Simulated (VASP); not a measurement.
Runs of VASP 6.6.1 on CoO. The structure is that of space group Fm-3m (No. 225), or close to it. The cells are those of the table. 

```tsv
task	potentials or basis	cell	k mesh	cutoff (eV)	smearing	gap on the mesh (eV)	pressure (GPa)	moment (μB)
single point	VASP PAW PBE potentials, release 64 (Co_sv, O)	a = 2.831 Å, angles 60.6°, 2 atoms	12 × 12 × 12	700	gaussian 0.02 eV	none	49.1	3.00
phonons	VASP PAW PBE potentials, release 64 (Co, O)	a = 3.064 Å, angles 60.6°, 2 atoms	12 × 12 × 12	520	gaussian 0.02 eV	-	-	3.00
single point	VASP PAW PBE potentials, release 64 (Co_sv, O)	a = 2.913 Å, angles 60.6°, 2 atoms	12 × 12 × 12	700	gaussian 0.02 eV	none	21.0	3.00
phonons	VASP PAW PBE potentials, release 64 (Co, O)	a = 3.044 Å, angles 60.6°, 2 atoms	12 × 12 × 12	520	gaussian 0.02 eV	-	-	3.00
single point	VASP PAW PBE potentials, release 64 (Co, O)	a = 3.044 Å, angles 60.6°, 2 atoms	12 × 12 × 12	520	gaussian 0.01 eV	none	-7.5	3.00
phonons	VASP PAW PBE potentials, release 64 (Co, O)	a = 3.044 Å, angles 60.6°, 2 atoms	3 × 3 × 3	600	gaussian 0.02 eV	-	-	3.00
single point	VASP PAW PBE potentials, release 64 (Co_sv, O)	a = 3.024 Å, angles 60.6°, 2 atoms	12 × 12 × 12	700	gaussian 0.02 eV	none	(a)	3.00
phonons	VASP PAW PBE potentials, release 64 (Co, O)	a = 3.024 Å, angles 60.6°, 2 atoms	12 × 12 × 12	520	gaussian 0.02 eV	-	-	3.00
```

Alike in all rows: level PBE+U; spin collinear, ferromagnetic start; Co d U = 3.32 eV.

Problem. Fill in the values left out.

Solution. (a) -3.5.

Caveats: some runs use coarse meshes; a cell with one magnetic atom can't hold antiferromagnetic order, which such compounds often take; the cell stands under pressure or tension, which shifts response properties (at least some runs); the cell stands under pressure (at least some runs); the cell stands under tension (at least some runs).

A gap of «none» marks levels without a gap at the run's occupations.

The runs don't all hold the same shells in valence.

Wall time of the runs: PBE+U single point (4 runs, 2 atoms), 94 s to 5.9 min each; PBE+U phonon run (4 runs), 1.8 to 16 min each. They ran on one MPI rank of various AMD EPYC and Intel Xeon processors. Launch command: `mpirun -np 1 vasp_std > vasp.out`. This isn't a like-for-like benchmark. The hosts were shared with other jobs, which can slow a run.
